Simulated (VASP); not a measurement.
# ZnSe in VASP: a series of runs

ZnSe is run at these levels: PBE+D3(BJ); tasks: single point.

All numbers are computed with VASP 6.6.1; they aren't measurements. Logs are shortened: lines on timing, memory, paths and dates and some standing lists are left out, and cuts for length are marked.

## 1. The cell of the first run

The cell holds a slab with vacuum, 4 atoms: a = 4.065 Å, b = 4.065 Å, c = 18.012 Å, α = 90.00°, β = 90.00°, γ = 120.00°.

## 2. Single point, PBE+D3(BJ) (layers slid over each other)

INCAR

```
  PREC = Accurate
  ENCUT = 400
  EDIFF = 1E-6
  ISMEAR = 0
  SIGMA = 0.05
  LREAL = False
  LASPH = True
  NELM = 120
  ALGO = Normal
  ISIF = 2
  LWAVE = False
  LCHARG = True
  LDIPOL = True
  IDIPOL = 3
  DIPOL = 0.5 0.5 0.407
  GGA = PE
  IVDW = 12
  LELF = True
  LVHAR = True
  LVACPOTAV = True
  NBANDS = 26
  GGA_COMPAT = False
  NELMDL = -8
```

KPOINTS

```
Automatic mesh
0
Gamma
  9 9 1
```

POSCAR

```
ZnSe
1.0
    4.0653987219      0.0000000000      0.0000000000
   -2.0326993610      3.5207385697      0.0000000000
    0.0000000000      0.0000000000     18.0124953652
Zn Se
2 2
Direct
    0.3333333333      0.6666666667      0.2640526804
    0.3333333333      0.6666666667      0.5641914215
    0.6666666667      0.3333333333      0.2498265737
    0.6666666667      0.3333333333      0.5499653147
```

Potentials or basis: VASP PAW PBE potentials, release 64 (Zn, Se).

Started as:

```
$ cat potpaw_PBE.64/Zn/POTCAR potpaw_PBE.64/Se/POTCAR > POTCAR
$ mpirun -np 1 vasp_std > vasp.out
```

OUTCAR:

```text
PREC = Accurate
   ENCUT = 400
   EDIFF = 1E-6
   ISMEAR = 0
   LREAL = False
   LASPH = True
   NELM = 120
   ISIF = 2
   GGA = PE
   IVDW = 12
   NELMDL = -8
 IVDW          = 12

 ion  position               nearest neighbor table
   1  0.333  0.667  0.264-   3 2.36   3 2.36   3 2.36
   2  0.333  0.667  0.564-   4 2.36   4 2.36   4 2.36
   3  0.667  0.333  0.250-   1 2.36   1 2.36   1 2.36
   4  0.667  0.333  0.550-   2 2.36   2 2.36   2 2.36

  LATTYP: Found a hexagonal cell.
 ALAT       =     4.0653987219
 C/A-ratio  =     4.4306835805

  Lattice vectors:

 A1 = (   4.0653987219,   0.0000000000,   0.0000000000)
 A2 = (  -2.0326993610,   3.5207385697,   0.0000000000)
 A3 = (   0.0000000000,   0.0000000000,  18.0124953652)

Analysis of symmetry for initial positions (statically):
=====================================================================
 Subroutine PRICEL returns:
 Original cell was already a primitive cell.

 Routine SETGRP: Setting up the symmetry group for a
 hexagonal supercell.

 Subroutine GETGRP returns: Found  6 space group operations
 (whereof  6 operations were pure point group operations)
 out of a pool of 24 trial point group operations.

The static configuration has the point symmetry C_3v.

Analysis of symmetry for dynamics (positions and initial velocities):
=====================================================================
 Subroutine PRICEL returns:
 Original cell was already a primitive cell.

 Routine SETGRP: Setting up the symmetry group for a
 hexagonal supercell.

 Subroutine GETGRP returns: Found  6 space group operations
 (whereof  6 operations were pure point group operations)
 out of a pool of 24 trial point group operations.

The dynamic configuration has the point symmetry C_3v.

 Subroutine INISYM returns: Found  6 space group operations
 (whereof  6 operations are pure point group operations),
 and found     1 'primitive' translations

----------------------------------------------------------------------------------------

                                     Primitive cell

  volume of cell :     257.8166

  direct lattice vectors                    reciprocal lattice vectors
     4.065398722  0.000000000  0.000000000     0.245978333  0.142015657  0.000000000
    -2.032699361  3.520738570  0.000000000     0.000000000  0.284031313  0.000000000
     0.000000000  0.000000000 18.012495365     0.000000000  0.000000000  0.055517016

  length of vectors
     4.065398722  4.065398722 18.012495365     0.284031313  0.284031313  0.055517016

  position of ions in fractional coordinates (direct lattice)
     0.333333333  0.666666667  0.264052680
     0.333333333  0.666666667  0.564191421
     0.666666667  0.333333333  0.249826574
     0.666666667  0.333333333  0.549965315

  ion indices of the primitive-cell ions
   primitive index   ion index
                 1           1
                 2           2
                 3           3
                 4           4

----------------------------------------------------------------------------------------

 KPOINTS: Automatic mesh

Automatic generation of k-mesh.
 Grid dimensions read from file:
 generate k-points for:    9    9    1

 Generating k-lattice:

  Cartesian coordinates                     Fractional coordinates (reciprocal lattice)
     0.027330926  0.015779517  0.000000000     0.111111111 -0.000000000  0.000000000
     0.000000000  0.031559035  0.000000000     0.000000000  0.111111111  0.000000000
     0.000000000  0.000000000  0.055517016     0.000000000  0.000000000  1.000000000

  Length of vectors
     0.031559035  0.031559035  0.055517016

  Shift w.r.t. Gamma in fractional coordinates (k-lattice)
     0.000000000  0.000000000  0.000000000

 Subroutine IBZKPT returns following result:
 ===========================================

 Found     12 irreducible k-points:

 Following reciprocal coordinates:
            Coordinates               Weight
  0.000000  0.000000  0.000000      1.000000
  0.111111  0.000000  0.000000      6.000000
  0.222222  0.000000  0.000000      6.000000
  0.333333  0.000000  0.000000      6.000000
  0.444444  0.000000  0.000000      6.000000
  0.111111  0.111111  0.000000      6.000000
  0.222222  0.111111  0.000000     12.000000
  0.333333  0.111111  0.000000     12.000000
  0.444444  0.111111  0.000000      6.000000
  0.222222  0.222222  0.000000      6.000000
  0.333333  0.222222  0.000000     12.000000
  0.333333  0.333333  0.000000      2.000000
   k-points           NKPTS =     12   k-points in BZ     NKDIM =     12   number of bands    NBANDS=     26
   number of dos      NEDOS =    301   number of ions     NIONS =      4
   total plane-waves  NPLWV =  94080
   dimension x,y,z NGX =    28 NGY =   28 NGZ =  120
   dimension x,y,z NGXF=    56 NGYF=   56 NGZF=  240
   ions per type =               2   2
   NGX,Y,Z   is equivalent  to a cutoff of  11.45, 11.45, 11.08 a.u.
   NGXF,Y,Z  is equivalent  to a cutoff of  22.90, 22.90, 22.15 a.u.
 SYSTEM =  unknown system
   PREC   = accura    normal or accurate (medium, high low for compatibility)
   ISTART =      0    job   : 0-new  1-cont  2-samecut
   ICHARG =      2    charge: 1-file 2-atom 10-const
   ISPIN  =      1    spin polarized calculation?
   LNONCOLLINEAR =      F non collinear calculations
   LSORBIT =      F    spin-orbit coupling
   LASPH  =      T    aspherical Exc in radial PAW
   ENCUT  =  400.0 eV  29.40 Ry    5.42 a.u.   6.63  6.63 29.37*2*pi/ulx,y,z
   NELM   =    120;   NELMIN=  2; NELMDL= -8     # of ELM steps
   EDIFF  = 0.1E-05   stopping-criterion for ELM
   LREAL  =      F    real-space projection
   EDIFFG = 0.1E-04   stopping-criterion for IOM
   NSW    =      0    number of steps for IOM
   IBRION =     -1    ionic relax: 0-MD 1-quasi-New 2-CG
   NFREE  =      0    steps in history (QN), initial steepest desc. (CG)
   ISIF   =      2    stress and relaxation
   ISYM   =      2    0-nonsym 1-usesym 2-fastsym
   POTIM  = 0.5000    time-step for ionic-motion
   TEBEG  =    0.0;   TEEND  =   0.0 temperature during run
   PSTRESS=    0.0 pullay stress
   NELECT =      36.0000    total number of electrons
   NUPDOWN=      -1.0000    fix difference up-down
   EMIN   =  10.00;   EMAX   =-10.00  energy-range for DOS
   EFERMI =   0.00;   METHOD = LEGACY
   ISMEAR =     0;   SIGMA  =   0.05  broadening in eV -4-tet -1-fermi 0-gaus
   EFERMI_NEDOS =   21; number of points for ismear=-14 and -15
   IALGO  =     38    algorithm
   IMIX   =      4    mixing-type and parameters
     AMIX     =   0.40;   BMIX     =  1.00
     AMIX_MAG =   1.60;   BMIX_MAG =  1.00
  volume/ion in A,a.u.               =      64.45       434.96
  Fermi-wavevector in a.u.,A,eV,Ry     =   0.849321  1.604985  9.814519  0.721347
  Thomas-Fermi vector in A             =   1.965124
   LORBIT       =      0    0 simple, 1 ext, 2 COOP (PROOUT), +10 PAW based schemes
   GGA     = PE    functional components
   LHFCALC =     F    Hartree Fock is set to
   AEXX    =    0.0000 exact exchange contribution
   IVDW    =    12    specifies the selected vdW correction
   LEPSILON=     F    determine dielectric tensor
   LRPA    =     F    only Hartree local field effects (RPA)
 non-spin polarized calculation
 Gauss-broadening in eV      SIGMA  =   0.05
  energy-cutoff  :      400.00
  volume of cell :      257.82
 maximum number of plane-waves:      4763
 NGX is ok and might be reduce to    28
   NGX = 13   NGY = 13   NGZ = 59

 number of electron      36.0000000 magnetization

 dipolmoment           0.000000      0.000000     -0.084868 electrons x Angstroem

 Free energy of the ion-electron system (eV)
  ---------------------------------------------------
  ext. energy  EPLUGINS =         0.00000000
  ---------------------------------------------------
  free energy    TOTEN  =       -11.08797989 eV

  energy without entropy =      -11.08797989  energy(sigma->0) =      -11.08797989

 E-fermi :  -2.8856     XC(G=0):  -4.2647

 val. band max:       -3.1667081145   @ k =   0.0000   0.0000   0.0000
 cond. band min:      -1.8280854465   @ k =   0.0000   0.0000   0.0000
 fundamental gap:      1.3386226680
 Fermi energy:        -2.8856373509

 k-point     1 :       0.0000    0.0000    0.0000
  band No.  band energies     occupation
      1     -15.9269      2.00000
      2     -15.3929      2.00000
      3     -10.0307      2.00000
      4     -10.0307      2.00000
      5      -9.5924      2.00000
      6      -9.5924      2.00000
[... 18 lines left out ...]
     25       2.9520      0.00000
     26       3.3454      0.00000

 k-point     2 :       0.1111    0.0000    0.0000
  band No.  band energies     occupation
      1     -15.8653      2.00000
      2     -15.3312      2.00000
      3     -10.0287      2.00000
      4     -10.0044      2.00000
      5      -9.6067      2.00000
      6      -9.5934      2.00000
[... 18 lines left out ...]
     25       3.2327      0.00000
     26       3.4085      0.00000

 k-point     3 :       0.2222    0.0000    0.0000
  band No.  band energies     occupation
      1     -15.7013      2.00000
      2     -15.1673      2.00000
      3     -10.0088      2.00000
      4      -9.9349      2.00000
      5      -9.6379      2.00000
      6      -9.5957      2.00000
[... 18 lines left out ...]
     25       3.3408      0.00000
     26       3.7291      0.00000

 k-point     4 :       0.3333    0.0000    0.0000
  band No.  band energies     occupation
      1     -15.4991      2.00000
      2     -14.9652      2.00000
      3      -9.9454      2.00000
      4      -9.8506      2.00000
      5      -9.6673      2.00000
      6      -9.5973      2.00000
[... 18 lines left out ...]
     25       3.9682      0.00000
     26       4.6898      0.00000
[... 148 lines left out ...]
      1     -15.4068      2.00000
      2     -14.8728      2.00000
      3      -9.9297      2.00000
      4      -9.7871      2.00000
      5      -9.6742      2.00000
      6      -9.6053      2.00000
[... 18 lines left out ...]
     25       3.6783      0.00000
     26       4.3242      0.00000

 k-point    11 :       0.3333    0.2222    0.0000
  band No.  band energies     occupation
      1     -15.2959      2.00000
      2     -14.7620      2.00000
      3      -9.8684      2.00000
      4      -9.7461      2.00000
      5      -9.6812      2.00000
      6      -9.6133      2.00000
[... 18 lines left out ...]
     25       4.4512      0.00000
     26       4.7170      0.00000

 k-point    12 :       0.3333    0.3333    0.0000
  band No.  band energies     occupation
      1     -15.2575      2.00000
      2     -14.7236      2.00000
      3      -9.8455      2.00000
      4      -9.7404      2.00000
      5      -9.6818      2.00000
      6      -9.6223      2.00000
[... 18 lines left out ...]
     25       4.4492      0.00000
     26       4.9420      0.00000

------------------------ aborting loop because EDIFF is reached ----------------------------------------

 Edisp (eV)   -0.61716

 E8    (eV) :    -0.2635

  FORCE on cell =-STRESS in cart. coord.  units (eV):
  Direction    XX          YY          ZZ          XY          YZ          ZX
  --------------------------------------------------------------------------------------
  -------------------------------------------------------------------------------------
  Total      -0.01672    -0.01672    -0.41122     0.00000     0.00000     0.00000
  in kB      -0.10391    -0.10391    -2.55550     0.00000     0.00000     0.00000
  external pressure =       -0.92 kB  Pullay stress =        0.00 kB

 VOLUME and BASIS-vectors are now :
 -----------------------------------------------------------------------------
  energy-cutoff  :      400.00
  volume of cell :      257.82
      direct lattice vectors                 reciprocal lattice vectors
     4.065398722  0.000000000  0.000000000     0.245978333  0.142015657  0.000000000
    -2.032699361  3.520738570  0.000000000     0.000000000  0.284031313  0.000000000
     0.000000000  0.000000000 18.012495365     0.000000000  0.000000000  0.055517016

 POSITION                                       TOTAL-FORCE (eV/Angst)
 -----------------------------------------------------------------------------------
     -0.00000      2.34716      4.75625        -0.000000     -0.000000      0.034701
     -0.00000      2.34716     10.16250         0.000000      0.000000     -0.009277
      2.03270      1.17358      4.50000        -0.000000      0.000000      0.015617
      2.03270      1.17358      9.90625        -0.000000      0.000000     -0.041041
 -----------------------------------------------------------------------------------
    total drift:                               -0.000014      0.000008      0.002103

  FREE ENERGIE OF THE ION-ELECTRON SYSTEM (eV)
  ---------------------------------------------------
  free  energy   TOTEN  =       -11.7051401708 eV

  energy  without entropy=      -11.7051401708  energy(sigma->0) =      -11.70514017

 vacuum level on the upper side and lower side of the slab         1.929         3.001
```

It took 96 s on 1 thread of Intel Xeon (Emerald Rapids), shared host; peak memory 0.32 GiB.

What came out:

```yaml
Free_energy: -11.7051 eV
Largest_force: 0.041 eV/Å
Band_gap_on_the_k_mesh: 1.34 eV
Dispersion_energy_per_atom: -0.154 eV
```

Forces in eV/Å, atoms in the order of the input:
```
Zn   0.000  0.000  0.035
Zn   0.000  0.000 -0.009
Se   0.000  0.000  0.016
Se   0.000  0.000 -0.041
```

Caveat: the cell differs from its parent crystal (layers slid over each other).

## 3. Single point, PBE+D3(BJ) (layers slid over each other)

INCAR

```
SYSTEM = ZnSe
PREC = Accurate
ENCUT = 400
EDIFF = 1E-6
ISMEAR = 0
SIGMA = 0.05
LREAL = .FALSE.
LASPH = .TRUE.
NELM = 120
ALGO = Normal
ISIF = 2
LWAVE = .FALSE.
LCHARG = .FALSE.
LDIPOL = .TRUE.
IDIPOL = 3
DIPOL = 0.5 0.5 0.365
GGA = PE
IVDW = 12
NBANDS = 26
GGA_COMPAT = .FALSE.
NELMDL = -8
```

KPOINTS

```
regular mesh
0
G
  9 9 1
  0 0 0
```

POSCAR

```
ZnSe
1.0
    4.0653987219      0.0000000000      0.0000000000
   -2.0326993610      3.5207385697      0.0000000000
    0.0000000000      0.0000000000     18.0124953652
Zn Se
2 2
Direct
    0.3333333333      0.6666666667      0.2640526804
    0.6666666667      0.3333333333      0.4792503865
    0.6666666667      0.3333333333      0.2498265737
    1.0000000000      0.0000000000      0.4650242797
```

Potentials or basis: VASP PAW PBE potentials, release 64 (Zn, Se).

Started as:

```
$ cat potpaw_PBE.64/Zn/POTCAR potpaw_PBE.64/Se/POTCAR > POTCAR
$ mpirun -np 1 vasp_std > vasp.out
```

OUTCAR:

```text
SYSTEM = ZnSe
   PREC = Accurate
   ENCUT = 400
   EDIFF = 1E-6
   ISMEAR = 0
   LREAL = .FALSE.
   LASPH = .TRUE.
   NELM = 120
   ISIF = 2
   GGA = PE
   IVDW = 12
   NELMDL = -8
 IVDW          = 12

 ion  position               nearest neighbor table
   1  0.333  0.667  0.264-   3 2.36   3 2.36   3 2.36
   2  0.667  0.333  0.479-   4 2.36   4 2.36   4 2.36
   3  0.667  0.333  0.250-   1 2.36   1 2.36   1 2.36
   4  0.000  0.000  0.465-   2 2.36   2 2.36   2 2.36

[... 542 lines left out ...]
  Direction    XX          YY          ZZ          XY          YZ          ZX
  --------------------------------------------------------------------------------------
  -------------------------------------------------------------------------------------
  Total      -0.00707    -0.00707    -0.62787     0.00000     0.00000     0.00000
  in kB      -0.04394    -0.04394    -3.90183     0.00000     0.00000     0.00000
  external pressure =       -1.33 kB  Pullay stress =        0.00 kB

 VOLUME and BASIS-vectors are now :
 -----------------------------------------------------------------------------
  energy-cutoff  :      400.00
  volume of cell :      257.82
      direct lattice vectors                 reciprocal lattice vectors
     4.065398722  0.000000000  0.000000000     0.245978333  0.142015657  0.000000000
    -2.032699361  3.520738570  0.000000000     0.000000000  0.284031313  0.000000000
     0.000000000  0.000000000 18.012495365     0.000000000  0.000000000  0.055517016

 POSITION                                       TOTAL-FORCE (eV/Angst)
 -----------------------------------------------------------------------------------
     -0.00000      2.34716      4.75625        -0.000000      0.000000      0.084631
      2.03270      1.17358      8.63250        -0.000000      0.000000     -0.089734
      2.03270      1.17358      4.50000         0.000000      0.000000      0.041439
      0.00000      0.00000      8.37625         0.000000     -0.000000     -0.036336
 -----------------------------------------------------------------------------------
    total drift:                               -0.000000     -0.000000      0.001366

  FREE ENERGIE OF THE ION-ELECTRON SYSTEM (eV)
  ---------------------------------------------------
  free  energy   TOTEN  =       -11.8674096164 eV

  energy  without entropy=      -11.8674096164  energy(sigma->0) =      -11.86740962

 vacuum level on the upper side and lower side of the slab         1.905         2.821
```

OSZICAR:

```text
N       E                     dE             d eps       ncg     rms          rms(c)
DAV:   1     0.196224977910E+03    0.19622E+03   -0.13136E+04   632   0.977E+02
DAV:   2     0.887798799123E+01   -0.18735E+03   -0.18237E+03   724   0.238E+02
DAV:   3    -0.114091046299E+02   -0.20287E+02   -0.20164E+02   724   0.833E+01
[... 17 lines left out ...]
DAV:  21    -0.110990658456E+02   -0.56115E-05   -0.39703E-07   564   0.542E-03    0.103E-03
DAV:  22    -0.110990708782E+02   -0.50326E-05   -0.26264E-07   522   0.423E-03    0.626E-04
DAV:  23    -0.110990736885E+02   -0.28104E-05   -0.13328E-07   520   0.486E-03    0.378E-04
DAV:  24    -0.110990749888E+02   -0.13003E-05   -0.34856E-08   526   0.138E-03    0.184E-04
DAV:  25    -0.110990759591E+02   -0.97033E-06   -0.20617E-08   528   0.945E-04
   1 F= -.11867410E+02 E0= -.11867410E+02  d E =-.132328E-10
```

stdout:

```text
POSCAR found type information on POSCAR ZnSe
 POSCAR found :  2 types and       4 ions
 scaLAPACK will be used
 LDA part: xc-table for (Slater+PW92), standard interpolation
 POSCAR, INCAR and KPOINTS ok, starting setup
 FFT: planning ... GRIDC
 FFT: planning ... GRID_SOFT
 FFT: planning ... GRID
 WAVECAR not read
 entering main loop
```

Wall time 2.1 min (1 thread of Intel Xeon (Emerald Rapids), shared host); peak memory 0.32 GiB.

Results:

| Item | Value |
| --- | --- |
| Free energy | -11.8674 eV |
| Largest force | 0.090 eV/Å |
| Band gap on the k mesh | 1.49 eV |
| Dispersion energy per atom | -0.192 eV |

Forces on the atoms (eV/Å):
```
Zn   0.000  0.000  0.085
Zn   0.000  0.000 -0.090
Se   0.000  0.000  0.041
Se   0.000  0.000 -0.036
```

Levels at points of the mesh, in eV from the valence-band top:
```tsv
k point	band 15	band 16	band 17	band 18	band 19	band 20	band 21	band 22
(0.00, 0.00, 0.00)	-0.41	-0.41	0.00	0.00	1.49	2.01	4.61	5.65
```

Caveat: the cell differs from its parent crystal (layers slid over each other).
